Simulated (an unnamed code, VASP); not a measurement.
# One calculation of FeCu, two programs

File INCAR:

```
SYSTEM = FeCu
PREC     = Accurate       ! precision mode
ENCUT    = 520            ! plane-wave cutoff, eV
EDIFF    = 1E-6           ! SCF threshold, eV
ISMEAR   = -1             ! smearing method
SIGMA    = 0.05           ! smearing width, eV
LREAL    = .False.        ! projectors in reciprocal space
LASPH    = .True.         ! aspherical terms in the spheres
NELM     = 150            ! most SCF steps
ALGO     = Normal         ! electronic algorithm
ISIF     = 2              ! what is computed and relaxed
LWAVE    = .False.        ! write WAVECAR
LCHARG   = .False.        ! write CHGCAR
ISPIN    = 2              ! spin polarisation
MAGMOM   = 3 0.6          ! initial moments
LORBIT   = 11             ! projections on sites
LMAXMIX  = 4              ! l up to which the mixer works
GGA      = PE             ! functional
NBANDS   = 20             ! bands
LUSENCCL = .False.
```

The input KPOINTS:

```
regular mesh
0
Gamma
  11 11 11
  0 0 0
```

The input POSCAR:

```
FeCu
1.0
    0.0000000000      2.1696575300      2.1696575300
    2.1696575300      0.0000000000      2.1696575300
    2.1696575300      2.1696575300      0.0000000000
Fe Cu
1 1
Direct
    0.4969190000      0.4928210000      0.4879250000
   -0.0123580000      0.0000870000     -0.0025640000
```

File input.yaml:

```yaml
crystal:
  lattice:
    - [0.0, 2.16965753, 2.16965753]
    - [2.16965753, 0.0, 2.16965753]
    - [2.16965753, 2.16965753, 0.0]
  atoms:
    - { symbol: Fe, position: [0.496919, 0.492821, 0.487925], spin: 3.0 }
    - { symbol: Cu, position: [-0.012358, 8.7e-05, -0.002564], spin: 0.6 }
kpoints:
  mp_grid: { grid: [11, 11, 11] }
scf:
  occupations: { method: fermi_dirac, width: 0.05 }
hamiltonian:
  xc: pbe
  pseudopotentials: { kind: all_electron, lapw: { basis_error: 0.001 } }
magnetization:
  spin_polarized: true
output:
  forces: true
  stress: true
  eigenvalues: true
  populations: true
```

Change from the starting cell: atoms moved at random, drawn with an rms of 0.05 Å.

Alike in both runs: task single point; functional PBE; k mesh 11 × 11 × 11; occupations fermi-dirac, width 0.05 eV; collinear spin.

|  | VASP | unnamed code |
| --- | --- | --- |
| version | VASP 6.6.1 | unnamed code |
| potentials or method | VASP PAW PBE potentials, release 64 (Fe, Cu), cutoff 520 eV | all-electron LAPW, scalar-relativistic |

```csv
,VASP,unnamed code,unnamed code less VASP
gap on the k mesh at the Fermi level (eV),none,none,-
rms of the force components (eV/Å),0.349,0.353,+0.0037
net moment per atom (μB),1.34,1.34,+0.002
size of the moment on the site where the two differ most (μB),0.20,0.25,+0.047
```

Site moments also hang on the region over which each program counts them. Atom by atom the forces differ by 0.004 eV/Å (rms over components). A gap of «none» marks a metal or a gap that the smearing closes. The unnamed code ran all-electron here, and VASP with PAW potentials.

Noted on the unnamed code's run: the cell as given lies far from equilibrium.

Cost of the runs:

|  | VASP | unnamed code |
| --- | --- | --- |
| wall time | not given | 6.9 min |
| run on | 1 MPI rank | 2 threads |
| processor | AMD EPYC 7R13 (Zen 3) | Arm Neoverse V1 |
| GPUs | 1 NVIDIA H100 GPU | none |
| launch command | `mpirun -np 1 vasp_std > vasp.out` | `dft run input.yaml --threads 2 --pin off --max-ram 6144MiB --backend cpu --events-out ev --progress --plain --runs-dir out` |

Each run was timed once on a host shared with other jobs, which can slow it. A time includes anything else that the run computed. The unnamed code was a development build.
